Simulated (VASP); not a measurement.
# LiPb (R-3m) in VASP: a series of runs

LiPb is run at these levels: LDA; tasks: relaxation of cell and atoms.

All numbers are computed with VASP 6.6.1; they aren't measurements. Logs are shortened: lines on timing, memory, paths and dates and some standing lists are left out, and cuts for length are marked.

## (1) The cell of the first run

It takes space group R-3m (No. 166, trigonal). Conventional cell: a = 4.987 Å, b = 4.987 Å, c = 6.188 Å, α = 90.00°, β = 90.00°, γ = 120.00°. Within 4.0 Å of Li (site symmetry -3m) lie 8 Pb at 3.06 to 3.09 Å and 6 Li at 3.54 Å. Within 4.0 Å of Pb (site symmetry -3m) lie 8 Li at 3.06 to 3.09 Å and 6 Pb at 3.54 Å.

## (2) Relaxation of cell and atoms, LDA, target pressure 20 GPa, at which the enthalpy is minimised

INCAR

```
ALGO = Normal
EDIFF = 1E-7
EDIFFG = -0.01
ENCUT = 600
IBRION = 2
ISIF = 3
ISMEAR = -1
LASPH = T
LCHARG = F
LREAL = F
LWAVE = F
NELM = 80
NSW = 80
PREC = Accurate
PSTRESS = 200.0
SIGMA = 0.1
```

KPOINTS

```
k-points
0
Gamma
  9 9 9
```

POSCAR

```
LiPb
1.0
    2.4935000000      1.4396229000      2.0626666700
   -2.4935000000      1.4396229000      2.0626666700
    0.0000000000     -2.8792457900      2.0626666700
Li Pb
1 1
Direct
    0.5000000000      0.5000000000      0.5000000000
    0.0000000000      0.0000000000      0.0000000000
```

Potentials or basis: VASP PAW LDA potentials, release 64 (Li_sv, Pb_d).

On the command line:

```console
$ cat potpaw_LDA.64/Li_sv/POTCAR potpaw_LDA.64/Pb_d/POTCAR > POTCAR
$ mpirun -np 1 vasp_std > vasp.out
```

OUTCAR:

```text
EDIFF = 1E-7
   EDIFFG = -0.01
   ENCUT = 600
   IBRION = 2
   ISIF = 3
   ISMEAR = -1
   LASPH = T
   LREAL = F
   NELM = 80
   NSW = 80
   PREC = Accurate
   PSTRESS = 200.0

 ion  position               nearest neighbor table
   1  0.500  0.500  0.500-   2 3.06   2 3.06   2 3.06   2 3.06   2 3.06   2 3.06   2 3.09   2 3.09

   2  0.000  0.000  0.000-   1 3.06   1 3.06   1 3.06   1 3.06   1 3.06   1 3.06   1 3.09   1 3.09

  LATTYP: Found a trigonal (rhomboedric) cell.
 ALAT       =     3.5418427564
 COS(alpha) =     0.0087340513

  Lattice vectors:

 A1 = (   2.4935000000,   1.4396229000,   2.0626666700)
 A2 = (  -2.4935000000,   1.4396229000,   2.0626666700)
 A3 = (   0.0000000000,  -2.8792457900,   2.0626666700)

Analysis of symmetry for initial positions (statically):
=====================================================================
 Subroutine PRICEL returns:
 Original cell was already a primitive cell.

 Routine SETGRP: Setting up the symmetry group for a
 trigonal (rhombohedral) supercell.

 Subroutine GETGRP returns: Found 12 space group operations
 (whereof 12 operations were pure point group operations)
 out of a pool of 12 trial point group operations.

The static configuration has the point symmetry D_3d.

Analysis of symmetry for dynamics (positions and initial velocities):
=====================================================================
 Subroutine PRICEL returns:
 Original cell was already a primitive cell.

 Routine SETGRP: Setting up the symmetry group for a
 trigonal (rhombohedral) supercell.

 Subroutine GETGRP returns: Found 12 space group operations
 (whereof 12 operations were pure point group operations)
 out of a pool of 12 trial point group operations.

The dynamic configuration has the point symmetry D_3d.

 Subroutine INISYM returns: Found 12 space group operations
 (whereof 12 operations are pure point group operations),
 and found     1 'primitive' translations

----------------------------------------------------------------------------------------

                                     Primitive cell

  volume of cell :      44.4261

  direct lattice vectors                    reciprocal lattice vectors
     2.493500000  1.439622900  2.062666670     0.200521356  0.115771059  0.161603102
    -2.493500000  1.439622900  2.062666670    -0.200521356  0.115771059  0.161603102
     0.000000000 -2.879245790  2.062666670     0.000000000 -0.231542117  0.161603103

  length of vectors
     3.541842760  3.541842760  3.541842756     0.282360257  0.282360257  0.282360257

  position of ions in fractional coordinates (direct lattice)
     0.500000000  0.500000000  0.500000000
     0.000000000  0.000000000  0.000000000

  ion indices of the primitive-cell ions
   primitive index   ion index
                 1           1
                 2           2

----------------------------------------------------------------------------------------

 KPOINTS: k-points

Automatic generation of k-mesh.
 Grid dimensions read from file:
 generate k-points for:    9    9    9

 Generating k-lattice:

  Cartesian coordinates                     Fractional coordinates (reciprocal lattice)
     0.022280151  0.012863451  0.017955900     0.111111111  0.000000000  0.000000000
    -0.022280151  0.012863451  0.017955900     0.000000000  0.111111111  0.000000000
     0.000000000 -0.025726902  0.017955900     0.000000000  0.000000000  0.111111111

  Length of vectors
     0.031373362  0.031373362  0.031373362

  Shift w.r.t. Gamma in fractional coordinates (k-lattice)
     0.000000000  0.000000000  0.000000000

 Subroutine IBZKPT returns following result:
 ===========================================

 Found     85 irreducible k-points:

 Following reciprocal coordinates:
            Coordinates               Weight
  0.000000  0.000000  0.000000      1.000000
  0.111111 -0.000000  0.000000      6.000000
  0.222222  0.000000  0.000000      6.000000
  0.333333 -0.000000 -0.000000      6.000000
  0.444444  0.000000  0.000000      6.000000
  0.111111  0.111111  0.000000      6.000000
[... 16 lines left out ...]
 -0.333333  0.333333  0.000000      6.000000
  0.444444  0.444444  0.000000      6.000000
 [... further k-points ...]
   k-points           NKPTS =     85   k-points in BZ     NKDIM =     85   number of bands    NBANDS=     12
   number of dos      NEDOS =    301   number of ions     NIONS =      2
   total plane-waves  NPLWV =  21952
   dimension x,y,z NGX =    28 NGY =   28 NGZ =   28
   dimension x,y,z NGXF=    56 NGYF=   56 NGZF=   56
   ions per type =               1   1
   NGX,Y,Z   is equivalent  to a cutoff of  13.14, 13.14, 13.14 a.u.
   NGXF,Y,Z  is equivalent  to a cutoff of  26.29, 26.29, 26.29 a.u.
 SYSTEM =  unknown system
   PREC   = accura    normal or accurate (medium, high low for compatibility)
   ISTART =      0    job   : 0-new  1-cont  2-samecut
   ICHARG =      2    charge: 1-file 2-atom 10-const
   ISPIN  =      1    spin polarized calculation?
   LNONCOLLINEAR =      F non collinear calculations
   LSORBIT =      F    spin-orbit coupling
   LASPH  =      T    aspherical Exc in radial PAW
   ENCUT  =  600.0 eV  44.10 Ry    6.64 a.u.   7.07  7.07  7.07*2*pi/ulx,y,z
   NELM   =     80;   NELMIN=  2; NELMDL= -5     # of ELM steps
   EDIFF  = 0.1E-06   stopping-criterion for ELM
   LREAL  =      F    real-space projection
   EDIFFG = -.1E-01   stopping-criterion for IOM
   NSW    =     80    number of steps for IOM
   IBRION =      2    ionic relax: 0-MD 1-quasi-New 2-CG
   NFREE  =      1    steps in history (QN), initial steepest desc. (CG)
   ISIF   =      3    stress and relaxation
   ISYM   =      2    0-nonsym 1-usesym 2-fastsym
   POTIM  = 0.5000    time-step for ionic-motion
   TEBEG  =    0.0;   TEEND  =   0.0 temperature during run
   PSTRESS=  200.0 pullay stress
   NELECT =      17.0000    total number of electrons
   NUPDOWN=      -1.0000    fix difference up-down
   EMIN   =  10.00;   EMAX   =-10.00  energy-range for DOS
   EFERMI =   0.00;   METHOD = LEGACY
   ISMEAR =    -1;   SIGMA  =   0.10  broadening in eV -4-tet -1-fermi 0-gaus
   EFERMI_NEDOS =   21; number of points for ismear=-14 and -15
   IALGO  =     38    algorithm
   IMIX   =      4    mixing-type and parameters
     AMIX     =   0.40;   BMIX     =  1.00
     AMIX_MAG =   1.60;   BMIX_MAG =  1.00
  volume/ion in A,a.u.               =      22.21       149.90
  Fermi-wavevector in a.u.,A,eV,Ry     =   1.188534  2.246004 19.219772  1.412613
  Thomas-Fermi vector in A             =   2.324662
   LORBIT       =      0    0 simple, 1 ext, 2 COOP (PROOUT), +10 PAW based schemes
   GGA     = CA    functional components
   LHFCALC =     F    Hartree Fock is set to
   AEXX    =    0.0000 exact exchange contribution
   IVDW    =     0    specifies the selected vdW correction
   LEPSILON=     F    determine dielectric tensor
   LRPA    =     F    only Hartree local field effects (RPA)
 conjugate gradient relaxation of ions
 non-spin polarized calculation
  energy-cutoff  :      600.00
  volume of cell :       44.43
 maximum number of plane-waves:      1497
   NGX = 15   NGY = 15   NGZ = 15

--------------------------------------- Ionic step        1  -------------------------------------------

 number of electron      17.0000014 magnetization

 Free energy of the ion-electron system (eV)
  ---------------------------------------------------
  ext. energy  EPLUGINS =         0.00000000
  ---------------------------------------------------
  free energy    TOTEN  =        -6.94534081 eV

  energy without entropy =       -6.92067401  energy(sigma->0) =       -6.93300741

 E-fermi :   5.3725     XC(G=0):  -9.6802

 val. band max:        5.3715373437   @ k =   0.2222   0.2222   0.2222
 cond. band min:       5.3932585543   @ k =   0.3333   0.2222  -0.0000
 fundamental gap:      0.0217212107
 Fermi energy:         5.3725348202

 k-point     1 :       0.0000    0.0000    0.0000
  band No.  band energies     occupation
      1     -40.3656      2.00000
      2     -11.5124      2.00000
      3     -11.5124      2.00000
      4     -11.2685      2.00000
      5     -11.2685      2.00000
      6     -11.2665      2.00000
      7      -5.1649      2.00000
      8       7.5273      0.00000
      9       7.5273      0.00000
     10       7.6218      0.00000
     11      10.8055      0.00000
     12      11.8576      0.00000
[... 331 lines left out ...]
 k-point    24 :       0.4444    0.4444    0.0000
  band No.  band energies     occupation
      1     -40.3633      2.00000
      2     -11.4384      2.00000
      3     -11.3986      2.00000
      4     -11.3323      2.00000
      5     -11.3322      2.00000
      6     -11.1573      2.00000
      7      -2.1868      2.00000
      8       2.7056      2.00000
      9       2.7219      2.00000
     10       7.8617      0.00000
     11      11.4805      0.00000
     12      13.5555      0.00000

 [... further k-points ...]

------------------------ aborting loop because EDIFF is reached ----------------------------------------

  FORCE on cell =-STRESS in cart. coord.  units (eV):
  Direction    XX          YY          ZZ          XY          YZ          ZX
  --------------------------------------------------------------------------------------
  -------------------------------------------------------------------------------------
  Total       -0.6373027     -0.6373027     -0.7304687     -0.0000000     -0.0000000      0.0000000
  in kB      -22.9835939    -22.9835939    -26.3435199     -0.0000000     -0.0000000      0.0000000
  external PRESSURE =    -224.1035692 kB  Pullay stress =     200.0000000 kB
[... 23 lines left out ...]
  enthalpy is  TOTEN    =        -1.3996221658 eV   P V=        5.5457186466

--------------------------------------- Ionic step        2  -------------------------------------------

 number of electron      17.0000005 magnetization

 E-fermi :  11.5179     XC(G=0): -11.9767

 val. band max:       11.5001564104   @ k =  -0.4444   0.3333   0.3333
 cond. band min:      11.5292932740   @ k =   0.4444   0.3333   0.3333
 fundamental gap:      0.0291368636
 Fermi energy:        11.5179233889

 k-point     1 :       0.0000    0.0000    0.0000
  band No.  band energies     occupation
      1     -34.9736      2.00000
      2      -7.0467      2.00000
      3      -7.0467      2.00000
      4      -6.0228      2.00000
      5      -6.0228      2.00000
      6      -6.0176      2.00000
      7      -2.7108      2.00000
      8      13.6167      0.00000
      9      13.6167      0.00000
     10      13.6936      0.00000
     11      19.3167      0.00000
     12      19.3168      0.00000
[... 331 lines left out ...]
 k-point    24 :       0.4444    0.4444    0.0000
  band No.  band energies     occupation
      1     -34.9510      2.00000
      2      -6.7693      2.00000
      3      -6.6753      2.00000
      4      -6.2915      2.00000
      5      -6.2887      2.00000
      6      -5.6803      2.00000
      7       3.1731      2.00000
      8       6.3723      2.00000
      9       6.9151      2.00000
     10      14.5609      0.00000
     11      20.3145      0.00000
     12      21.5938      0.00000

 [... further k-points ...]

------------------------ aborting loop because EDIFF is reached ----------------------------------------

  FORCE on cell =-STRESS in cart. coord.  units (eV):
  Direction    XX          YY          ZZ          XY          YZ          ZX
  --------------------------------------------------------------------------------------
  -------------------------------------------------------------------------------------
  Total        7.4293596      7.4293596      7.3596247     -0.0000000      0.0000000      0.0000000
  in kB      436.1158840    436.1158842    432.0223293     -0.0000000      0.0000007      0.0000000
  external PRESSURE =     234.7513658 kB  Pullay stress =     200.0000000 kB
[... 213 lines left out ...]
  enthalpy is  TOTEN    =        -2.5484658597 eV   P V=        3.9519199078

--------------------------------------- Ionic step        8  -------------------------------------------

 number of electron      16.9999996 magnetization

 Free energy of the ion-electron system (eV)
  ---------------------------------------------------
  ext. energy  EPLUGINS =         0.00000000
  ---------------------------------------------------
  free energy    TOTEN  =        -6.49775267 eV

  energy without entropy =       -6.47997997  energy(sigma->0) =       -6.48886632

 E-fermi :   9.2525     XC(G=0): -11.2331

 val. band max:        9.1235936684   @ k =   0.2222   0.2222   0.1111
 cond. band min:       9.2993104441   @ k =  -0.3333   0.2222   0.0000
 fundamental gap:      0.1757167757
 Fermi energy:         9.2525109323

 k-point     1 :       0.0000    0.0000    0.0000
  band No.  band energies     occupation
      1     -36.7720      2.00000
      2      -8.5245      2.00000
      3      -8.5245      2.00000
      4      -7.8402      2.00000
      5      -7.8402      2.00000
      6      -7.8402      2.00000
      7      -3.5861      2.00000
      8      11.5442      0.00000
      9      11.5442      0.00000
     10      11.5454      0.00000
     11      16.6612      0.00000
     12      16.6612      0.00000
[... 331 lines left out ...]
 k-point    24 :       0.4444    0.4444    0.0000
  band No.  band energies     occupation
      1     -36.7601      2.00000
      2      -8.3325      2.00000
      3      -8.2551      2.00000
      4      -8.0197      2.00000
      5      -8.0187      2.00000
      6      -7.5934      2.00000
      7       1.3223      2.00000
      8       5.0228      2.00000
      9       5.3689      2.00000
     10      12.1410      0.00000
     11      17.8441      0.00000
     12      18.4118      0.00000

 [... further k-points ...]

------------------------ aborting loop because EDIFF is reached ----------------------------------------

  FORCE on cell =-STRESS in cart. coord.  units (eV):
  Direction    XX          YY          ZZ          XY          YZ          ZX
  --------------------------------------------------------------------------------------
  -------------------------------------------------------------------------------------
  Total        3.9445720      3.9445720      3.9445925      0.0000000      0.0000000      0.0000000
  in kB      199.7680045    199.7680048    199.7690418      0.0000000      0.0000006      0.0000000
  external PRESSURE =      -0.2316496 kB  Pullay stress =     200.0000000 kB
[... 17 lines left out ...]
  FREE ENERGIE OF THE ION-ELECTRON SYSTEM (eV)
  ---------------------------------------------------
  free  energy   TOTEN  =        -6.4977526739 eV

  energy  without entropy=       -6.4799799716  energy(sigma->0) =       -6.48886632

  enthalpy is  TOTEN    =        -2.5485997601 eV   P V=        3.9491529138

 reached required accuracy - stopping structural energy minimisation
```

Wall time 2.5 min (1 thread of Intel Xeon Platinum 8259CL at 2.50GHz (Skylake/Cascade Lake), shared host); peak memory 0.2 GiB.

Results:

* Free energy: -6.4978 eV
* Relaxed volume: 15.82 Å³/atom
* Relaxed cell: a = 3.163 Å, b = 3.163 Å, c = 3.163 Å, α = 89.99°, β = 89.99°, γ = 89.99°
* Space group after relaxing (to 0.1 Å): Pm-3m (No. 221)
* Energy change on relaxing (the run minimises the enthalpy): +223.8 meV/atom
* Ionic steps: 8
* Pressure after relaxing: 20.0 GPa
* Band gap on the k mesh: zero (an odd number of electrons rules out a gap without spin polarisation)

The path:
| step | energy change (eV) | largest force (eV/Å) | pressure (GPa) | volume (Å³) |
| --- | --- | --- | --- | --- |
| 1 | 0.0000 | 0.0000 | -2.41 | 44.43 |
| 2 | 1.2725 | 0.0000 | 43.48 | 27.29 |
| 3 | 0.4363 | 0.0000 | 19.61 | 31.73 |
| 4 | 0.4645 | 0.0000 | 20.47 | 31.51 |
| 5 | 0.4392 | 0.0000 | 19.70 | 31.71 |
| 6 | 0.4437 | 0.0000 | 19.83 | 31.67 |
| 7 | 0.4450 | 0.0000 | 19.89 | 31.66 |
| 8 | 0.4476 | 0.0000 | 19.98 | 31.64 |

Final structure:
```xyz
2
Lattice="2.2363 1.2911 1.8262 -2.2363 1.2911 1.8262 0.0000 -2.5822 1.8262" Properties=species:S:1:pos:R:3 pbc="T T T"
Li    0.0000    0.0000    2.7393
Pb    0.0000    0.0000    0.0000
```

Caveat: the cutoff is under 1.25 times the usual one of these potentials, so pressure, stress and relaxed cells hold a basis-set (Pulay) error; the cell is relaxed towards a set pressure, so the run minimises the enthalpy, not the energy; the volume moved by over 15 % at a fixed basis, so the end points are rough; spin-orbit coupling is left out, which moves the levels of the heavy elements. Zero-point motion and thermal expansion aren't in these numbers.

## (3) Relaxation of cell and atoms, LDA, target pressure 30 GPa, at which the enthalpy is minimised

INCAR

```
SYSTEM = LiPb
  ALGO = Normal
  EDIFF = 1E-6
  EDIFFG = -0.01
  ENCUT = 600
  IBRION = 2
  ISIF = 3
  ISMEAR = -1
  LASPH = .TRUE.
  LCHARG = .FALSE.
  LREAL = .FALSE.
  LWAVE = .FALSE.
  NELM = 60
  NSW = 80
  PREC = Accurate
  PSTRESS = 300.0
  SIGMA = 0.1
```

KPOINTS

```
k-points
0
G
  9 9 9
  0 0 0
```

POSCAR is that of step 2.

Potentials or basis: VASP PAW LDA potentials, release 64 (Li_sv, Pb_d).

On the command line:

```console
$ cat potpaw_LDA.64/Li_sv/POTCAR potpaw_LDA.64/Pb_d/POTCAR > POTCAR
$ mpirun -np 1 vasp_std > vasp.out
```

Run time: 2.5 min. Hardware: 1 thread of Intel Xeon Platinum 8259CL at 2.50GHz (Skylake/Cascade Lake), shared host; peak memory 0.2 GiB.

It converged, with:

* Free energy: -6.1573 eV
* Relaxed volume: 14.71 Å³/atom
* Relaxed cell: a = 3.087 Å, b = 3.087 Å, c = 3.087 Å, α = 90.04°, β = 90.04°, γ = 90.04°
* Space group after relaxing (to 0.1 Å): Pm-3m (No. 221)
* Energy change on relaxing (the run minimises the enthalpy): +394.0 meV/atom
* Ionic steps: 9
* Pressure after relaxing: 29.9 GPa
* Band gap on the k mesh: zero (an odd number of electrons rules out a gap without spin polarisation)

Stress tensor (GPa, compression positive):
```
29.92  0.00  0.00
 0.00 29.92  0.00
 0.00  0.00 30.01
```

Step by step:
```tsv
step	energy change (eV)	largest force (eV/Å)	pressure (GPa)	volume (Å³)
1	0.0000	0.0000	-2.37	44.43
2	4.0433	0.0000	119.57	21.37
3	0.6753	0.0000	26.70	30.07
4	0.7581	0.0000	29.09	29.59
5	0.8058	0.0000	30.46	29.34
6	0.7747	0.0000	29.55	29.50
7	0.7836	0.0000	29.81	29.45
8	0.7847	0.0000	29.86	29.45
9	0.7881	0.0000	29.95	29.43
```

Final structure:
```
Li Pb
1.0
     2.18393    1.26090    1.78108
    -2.18393    1.26090    1.78108
     0.00000   -2.52179    1.78108
Li Pb
1 1
Cartesian
  0.0000 0.0000 2.6716
  0.0000 0.0000 0.0000
```

Levels at points of the mesh, in eV from the Fermi level:
| k point | band 7 | band 8 | band 9 | band 10 | band 11 | band 12 |
| --- | --- | --- | --- | --- | --- | --- |
| (0.00, 0.00, 0.00) | -13.49 | 2.23 | 2.24 | 2.24 | 7.60 | 7.60 |

Caveat: the cutoff is under 1.25 times the usual one of these potentials, so pressure, stress and relaxed cells hold a basis-set (Pulay) error; the cell is relaxed towards a set pressure, so the run minimises the enthalpy, not the energy; the volume moved by over 15 % at a fixed basis, so the end points are rough; spin-orbit coupling is left out, which moves the levels of the heavy elements. LDA usually gives volumes a few per cent too small.

(Part 1 of 2 ends here.)

The gap in the log of VASP goes by the Fermi energy; the results here count the filled bands.